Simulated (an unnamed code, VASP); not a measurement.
**One calculation of Mg, two programs**

File INCAR:

```
SYSTEM = Mg
PREC = Accurate
ENCUT = 520
EDIFF = 1E-6
ISMEAR = -1
SIGMA = 0.1
LREAL = .False.
LASPH = .True.
NELM = 60
ALGO = Normal
ISIF = 2
LWAVE = .False.
LCHARG = .True.
LELF = .True.
LVHAR = .True.
NBANDS = 7
```

KPOINTS

```
regular mesh
0
Gamma
  14 14 14
  0 0 0
```

The input POSCAR:

```
Mg
1.0
   -1.6808523859      1.6808523859      1.6808523859
    1.6808523859     -1.6808523859      1.6808523859
    1.6808523859      1.6808523859     -1.6808523859
Mg
1
Direct
    0.0000000000      0.0000000000      0.0000000000
```

Input for the unnamed code:

```yaml
crystal:
  lattice:
    - [-1.6808523859, 1.6808523859, 1.6808523859]
    - [1.6808523859, -1.6808523859, 1.6808523859]
    - [1.6808523859, 1.6808523859, -1.6808523859]
  atoms:
    - { symbol: Mg, position: [0.0, 0.0, 0.0] }
hamiltonian:
  xc: lda
  pseudopotentials:
    kind: paw
    paw:
      Mg: "pseudopotentials/Mg.paw"
basis:
  ecutwfc: 420
  fft_grid_basis: typed
kpoints:
  mp_grid: { grid: [14, 14, 14], shift: [0, 0, 0] }
magnetization:
  spin_polarized: false
scf:
  occupations: { method: fermi_dirac, width: 0.1 }
  lower_state_search: "off"
output:
  stress: true
  write_density: true
  write_potential: true
  elf: true
  volumetric_format: npy
```

Alike in both runs: task single point; functional LDA; k mesh 14 × 14 × 14; occupations fermi-dirac, width 0.1 eV; no spin polarisation.

|  | VASP | unnamed code |
| --- | --- | --- |
| version | VASP 6.6.1 | unnamed code |
| potentials or method | VASP PAW LDA potentials, release 64 (Mg), cutoff 520 eV | plane waves (420 eV) with PAW, scalar-relativistic |
| valence electrons in the cell | 2 | 10 |

```tsv
	VASP	unnamed code	unnamed code less VASP
pressure (GPa)	6.1	6.5	+0.34
```

LDA's correlation is that of Perdew and Zunger in VASP and of Perdew and Wang (1992) in the unnamed code. VASP's potentials hold 2 valence electrons a cell and the unnamed code's 10, so a difference there can come from the potentials and not from the codes.

Cost of the runs:

|  | unnamed code | VASP |
| --- | --- | --- |
| wall time | 1.2 s | not given |
| run on | 2 threads | 1 core |
| processor | Arm Neoverse V2 | Intel Xeon 6975P-C |
| launch command | not recorded | `mpirun -np 1 vasp_std > vasp.out` |

Each run was timed once on a shared host, so it is rough. A time includes anything else that the run computed. The unnamed code was a development build.
